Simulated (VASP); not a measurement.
# TiB (Pm-3m) in VASP: a series of runs

The runs below take TiB through single point, with PBE.

All numbers are computed with VASP 6.6.1; they aren't measurements. Logs are shortened: lines on timing, memory, paths and dates and some standing lists are left out, and cuts for length are marked.

### 1 The cell of the first run

Symmetry: Pm-3m, No. 221, cubic system. The conventional cell has a = 2.734 Å, b = 2.734 Å, c = 2.734 Å, α = 90.00°, β = 90.00°, γ = 90.00°. Within 3.1 Å of Ti (site symmetry m-3m) lie 8 B at 2.37 Å and 6 Ti at 2.73 Å. B (site symmetry m-3m) has 8 Ti at 2.37 Å and 6 B at 2.73 Å within 3.1 Å.

### 2 Single point, PBE

INCAR reads:

```
PREC = Accurate
ENCUT = 500
EDIFF = 1E-6
ISMEAR = -1
SIGMA = 0.1
LREAL = False
LASPH = True
NELM = 120
ALGO = Normal
ISIF = 2
LWAVE = False
LCHARG = False
GGA = PE
NBANDS = 14
GGA_COMPAT = False
```

KPOINTS reads:

```
Automatic mesh
0
Gamma
  7 7 7
```

POSCAR reads:

```
TiB
1.0
    2.7341680000      0.0000000000      0.0000000000
    0.0000000000      2.7341680000      0.0000000000
    0.0000000000      0.0000000000      2.7341680000
Ti B
1 1
Direct
    0.5000000000      0.5000000000      0.5000000000
    0.0000000000      0.0000000000      0.0000000000
```

Potentials or basis: VASP PAW PBE potentials, release 64 (Ti_sv, B).

Started as:

```console
> cat potpaw_PBE.64/Ti_sv/POTCAR potpaw_PBE.64/B/POTCAR > POTCAR
> mpirun -np 1 vasp_std > vasp.out
```

OUTCAR:

```text
PREC = Accurate
   ENCUT = 500
   EDIFF = 1E-6
   ISMEAR = -1
   LREAL = False
   LASPH = True
   NELM = 120
   ISIF = 2
   GGA = PE

 ion  position               nearest neighbor table
   1  0.500  0.500  0.500-   2 2.37   2 2.37   2 2.37   2 2.37   2 2.37   2 2.37   2 2.37   2 2.37

   2  0.000  0.000  0.000-   1 2.37   1 2.37   1 2.37   1 2.37   1 2.37   1 2.37   1 2.37   1 2.37

  LATTYP: Found a simple cubic cell.
 ALAT       =     2.7341680000

  Lattice vectors:

 A1 = (   2.7341680000,   0.0000000000,   0.0000000000)
 A2 = (   0.0000000000,   2.7341680000,   0.0000000000)
 A3 = (   0.0000000000,   0.0000000000,   2.7341680000)

Analysis of symmetry for initial positions (statically):
=====================================================================
 Subroutine PRICEL returns:
 Original cell was already a primitive cell.

 Routine SETGRP: Setting up the symmetry group for a
 simple cubic supercell.

 Subroutine GETGRP returns: Found 48 space group operations
 (whereof 48 operations were pure point group operations)
 out of a pool of 48 trial point group operations.

The static configuration has the point symmetry O_h .

Analysis of symmetry for dynamics (positions and initial velocities):
=====================================================================
 Subroutine PRICEL returns:
 Original cell was already a primitive cell.

 Routine SETGRP: Setting up the symmetry group for a
 simple cubic supercell.

 Subroutine GETGRP returns: Found 48 space group operations
 (whereof 48 operations were pure point group operations)
 out of a pool of 48 trial point group operations.

The dynamic configuration has the point symmetry O_h .

 Subroutine INISYM returns: Found 48 space group operations
 (whereof 48 operations are pure point group operations),
 and found     1 'primitive' translations

----------------------------------------------------------------------------------------

                                     Primitive cell

  volume of cell :      20.4398

  direct lattice vectors                    reciprocal lattice vectors
     2.734168000  0.000000000  0.000000000     0.365741973  0.000000000  0.000000000
     0.000000000  2.734168000  0.000000000     0.000000000  0.365741973  0.000000000
     0.000000000  0.000000000  2.734168000     0.000000000  0.000000000  0.365741973

  length of vectors
     2.734168000  2.734168000  2.734168000     0.365741973  0.365741973  0.365741973

  position of ions in fractional coordinates (direct lattice)
     0.500000000  0.500000000  0.500000000
     0.000000000  0.000000000  0.000000000

  ion indices of the primitive-cell ions
   primitive index   ion index
                 1           1
                 2           2

----------------------------------------------------------------------------------------

 KPOINTS: Automatic mesh

Automatic generation of k-mesh.
 Grid dimensions read from file:
 generate k-points for:    7    7    7

 Generating k-lattice:

  Cartesian coordinates                     Fractional coordinates (reciprocal lattice)
     0.052248853  0.000000000  0.000000000     0.142857143  0.000000000  0.000000000
     0.000000000  0.052248853  0.000000000     0.000000000  0.142857143  0.000000000
     0.000000000  0.000000000  0.052248853     0.000000000  0.000000000  0.142857143

  Length of vectors
     0.052248853  0.052248853  0.052248853

  Shift w.r.t. Gamma in fractional coordinates (k-lattice)
     0.000000000  0.000000000  0.000000000

 Subroutine IBZKPT returns following result:
 ===========================================

 Found     20 irreducible k-points:

 Following reciprocal coordinates:
            Coordinates               Weight
  0.000000  0.000000  0.000000      1.000000
  0.142857  0.000000  0.000000      6.000000
  0.285714  0.000000  0.000000      6.000000
  0.428571  0.000000  0.000000      6.000000
  0.142857  0.142857  0.000000     12.000000
  0.285714  0.142857  0.000000     24.000000
[... 12 lines left out ...]
  0.428571  0.428571  0.285714     24.000000
  0.428571  0.428571  0.428571      8.000000
   k-points           NKPTS =     20   k-points in BZ     NKDIM =     20   number of bands    NBANDS=     14
   number of dos      NEDOS =    301   number of ions     NIONS =      2
   total plane-waves  NPLWV =   8000
   dimension x,y,z NGX =    20 NGY =   20 NGZ =   20
   dimension x,y,z NGXF=    40 NGYF=   40 NGZF=   40
   ions per type =               1   1
   NGX,Y,Z   is equivalent  to a cutoff of  12.16, 12.16, 12.16 a.u.
   NGXF,Y,Z  is equivalent  to a cutoff of  24.32, 24.32, 24.32 a.u.
 SYSTEM =  unknown system
   PREC   = accura    normal or accurate (medium, high low for compatibility)
   ISTART =      0    job   : 0-new  1-cont  2-samecut
   ICHARG =      2    charge: 1-file 2-atom 10-const
   ISPIN  =      1    spin polarized calculation?
   LNONCOLLINEAR =      F non collinear calculations
   LSORBIT =      F    spin-orbit coupling
   LASPH  =      T    aspherical Exc in radial PAW
   ENCUT  =  500.0 eV  36.75 Ry    6.06 a.u.   4.99  4.99  4.99*2*pi/ulx,y,z
   NELM   =    120;   NELMIN=  2; NELMDL= -5     # of ELM steps
   EDIFF  = 0.1E-05   stopping-criterion for ELM
   LREAL  =      F    real-space projection
   EDIFFG = 0.1E-04   stopping-criterion for IOM
   NSW    =      0    number of steps for IOM
   IBRION =     -1    ionic relax: 0-MD 1-quasi-New 2-CG
   NFREE  =      0    steps in history (QN), initial steepest desc. (CG)
   ISIF   =      2    stress and relaxation
   ISYM   =      2    0-nonsym 1-usesym 2-fastsym
   POTIM  = 0.5000    time-step for ionic-motion
   TEBEG  =    0.0;   TEEND  =   0.0 temperature during run
   PSTRESS=    0.0 pullay stress
   NELECT =      15.0000    total number of electrons
   NUPDOWN=      -1.0000    fix difference up-down
   EMIN   =  10.00;   EMAX   =-10.00  energy-range for DOS
   EFERMI =   0.00;   METHOD = LEGACY
   ISMEAR =    -1;   SIGMA  =   0.10  broadening in eV -4-tet -1-fermi 0-gaus
   EFERMI_NEDOS =   21; number of points for ismear=-14 and -15
   IALGO  =     38    algorithm
   IMIX   =      4    mixing-type and parameters
     AMIX     =   0.40;   BMIX     =  1.00
     AMIX_MAG =   1.60;   BMIX_MAG =  1.00
  volume/ion in A,a.u.               =      10.22        68.97
  Fermi-wavevector in a.u.,A,eV,Ry     =   1.476658  2.790480 29.667778  2.180520
  Thomas-Fermi vector in A             =   2.591158
   LORBIT       =      0    0 simple, 1 ext, 2 COOP (PROOUT), +10 PAW based schemes
   GGA     = PE    functional components
   LHFCALC =     F    Hartree Fock is set to
   AEXX    =    0.0000 exact exchange contribution
   IVDW    =     0    specifies the selected vdW correction
   LEPSILON=     F    determine dielectric tensor
   LRPA    =     F    only Hartree local field effects (RPA)
 non-spin polarized calculation
  energy-cutoff  :      500.00
  volume of cell :       20.44
 maximum number of plane-waves:       527
 NGX is ok and might be reduce to    20
   NGX =  9   NGY =  9   NGZ =  9

 number of electron      15.0000013 magnetization

 Free energy of the ion-electron system (eV)
  ---------------------------------------------------
  ext. energy  EPLUGINS =         0.00000000
  ---------------------------------------------------
  free energy    TOTEN  =       -14.54031713 eV

  energy without entropy =      -14.45536176  energy(sigma->0) =      -14.49783945

 E-fermi :  10.1365     XC(G=0): -12.6196

 val. band max:       10.1295404472   @ k =   0.2857   0.2857   0.2857
 cond. band min:      10.1579242797   @ k =   0.2857   0.1429   0.0000
 fundamental gap:      0.0283838325
 Fermi energy:        10.1365398388

 k-point     1 :       0.0000    0.0000    0.0000
  band No.  band energies     occupation
      1     -46.4997      2.00000
      2     -22.4514      2.00000
      3     -22.4514      2.00000
      4     -22.4514      2.00000
      5      -1.1300      2.00000
      6       8.3183      2.00000
      7       8.3183      2.00000
      8      13.2216      0.00000
      9      13.2216      0.00000
     10      13.2216      0.00000
     11      13.2785      0.00000
     12      13.2785      0.00000
     13      13.2785      0.00000
     14      24.6170      0.00000

 k-point     2 :       0.1429    0.0000    0.0000
  band No.  band energies     occupation
      1     -46.4827      2.00000
      2     -22.5904      2.00000
      3     -22.4382      2.00000
      4     -22.4382      2.00000
      5      -0.7114      2.00000
      6       8.0201      2.00000
      7       8.4822      2.00000
      8      11.6599      0.00000
      9      11.6599      0.00000
     10      12.9377      0.00000
     11      13.3234      0.00000
     12      15.0107      0.00000
     13      15.0107      0.00000
     14      24.4977      0.00000

 k-point     3 :       0.2857    0.0000    0.0000
  band No.  band energies     occupation
      1     -46.4443      2.00000
      2     -22.8943      2.00000
      3     -22.4086      2.00000
      4     -22.4086      2.00000
      5       0.4523      2.00000
      6       6.5970      2.00000
      7       8.8832      1.99999
      8      10.4343      0.09690
      9      10.4343      0.09690
     10      13.3922      0.00000
     11      13.4260      0.00000
     12      16.7641      0.00000
     13      16.7641      0.00000
     14      22.8968      0.00000

 k-point     4 :       0.4286    0.0000    0.0000
  band No.  band energies     occupation
      1     -46.4131      2.00000
      2     -23.1302      2.00000
      3     -22.3847      2.00000
      4     -22.3847      2.00000
      5       2.1310      2.00000
      6       4.4937      2.00000
      7       9.2456      1.99973
      8       9.7638      1.95304
      9       9.7638      1.95304
     10      13.5101      0.00000
     11      14.4711      0.00000
     12      18.1075      0.00000
     13      18.1075      0.00000
     14      21.6977      0.00000

 k-point     5 :       0.1429    0.1429    0.0000
  band No.  band energies     occupation
      1     -46.4659      2.00000
      2     -22.5849      2.00000
      3     -22.5656      2.00000
      4     -22.4254      2.00000
      5      -0.3147      2.00000
      6       8.1302      2.00000
      7       8.2864      2.00000
      8      10.7837      0.00309
      9      11.3607      0.00001
     10      12.9584      0.00000
     11      13.3844      0.00000
[... 208 lines left out ...]
 k-point    18 :       0.4286    0.2857    0.2857
  band No.  band energies     occupation
      1     -46.3085      2.00000
      2     -22.9890      2.00000
      3     -22.7524      2.00000
      4     -22.7258      2.00000
      5       3.2175      2.00000
      6       5.9964      2.00000
      7       6.4792      2.00000
      8      11.2107      0.00004
      9      11.5412      0.00000
     10      12.2771      0.00000
     11      13.6037      0.00000
     12      15.3303      0.00000
     13      17.5899      0.00000
     14      21.6628      0.00000

 k-point    19 :       0.4286    0.4286    0.2857
  band No.  band energies     occupation
      1     -46.2797      2.00000
      2     -22.9528      2.00000
      3     -22.9472      2.00000
      4     -22.7069      2.00000
      5       3.6796      2.00000
      6       5.8223      2.00000
      7       5.8909      2.00000
      8      10.9618      0.00052
      9      11.8122      0.00000
     10      13.5026      0.00000
     11      13.7641      0.00000
     12      15.3520      0.00000
     13      17.6679      0.00000
     14      20.0595      0.00000

 k-point    20 :       0.4286    0.4286    0.4286
  band No.  band energies     occupation
      1     -46.2513      2.00000
      2     -22.9173      2.00000
      3     -22.9095      2.00000
      4     -22.9095      2.00000
      5       4.4786      2.00000
      6       5.2773      2.00000
      7       5.2773      2.00000
      8       9.3291      1.99938
      9      13.9104      0.00000
     10      13.9104      0.00000
     11      15.1991      0.00000
     12      17.1135      0.00000
     13      17.1135      0.00000
     14      19.6502      0.00000

------------------------ aborting loop because EDIFF is reached ----------------------------------------

  FORCE on cell =-STRESS in cart. coord.  units (eV):
  Direction    XX          YY          ZZ          XY          YZ          ZX
  --------------------------------------------------------------------------------------
  -------------------------------------------------------------------------------------
  Total        1.5483175      1.5483175      1.5483175      0.0000000      0.0000000     -0.0000000
  in kB      121.3654342    121.3654342    121.3654342      0.0000000      0.0000000     -0.0000000
  external PRESSURE =     121.3654342 kB  Pullay stress =       0.0000000 kB

 VOLUME and BASIS-vectors are now :
 -----------------------------------------------------------------------------
  energy-cutoff  :      500.00
  volume of cell :       20.44
      direct lattice vectors                 reciprocal lattice vectors
     2.734168000  0.000000000  0.000000000     0.365741973  0.000000000  0.000000000
     0.000000000  2.734168000  0.000000000     0.000000000  0.365741973  0.000000000
     0.000000000  0.000000000  2.734168000     0.000000000  0.000000000  0.365741973

 POSITION                                       TOTAL-FORCE (eV/Angst)
 -----------------------------------------------------------------------------------
      1.36708      1.36708      1.36708         0.000000      0.000000      0.000000
      0.00000      0.00000      0.00000         0.000000      0.000000      0.000000
 -----------------------------------------------------------------------------------
    total drift:                               -0.000000      0.000000      0.000000

  FREE ENERGIE OF THE ION-ELECTRON SYSTEM (eV)
  ---------------------------------------------------
  free  energy   TOTEN  =       -14.5403171333 eV

  energy  without entropy=      -14.4553617626  energy(sigma->0) =      -14.49783945
```

It took 5.3 s on 1 thread of Intel Xeon 6975P-C, shared host; peak memory 0.12 GiB.

What came out:

```
Free energy : -14.5403 eV
Pressure    : 12.1 GPa
```

(Part 1 of 2 ends here.)
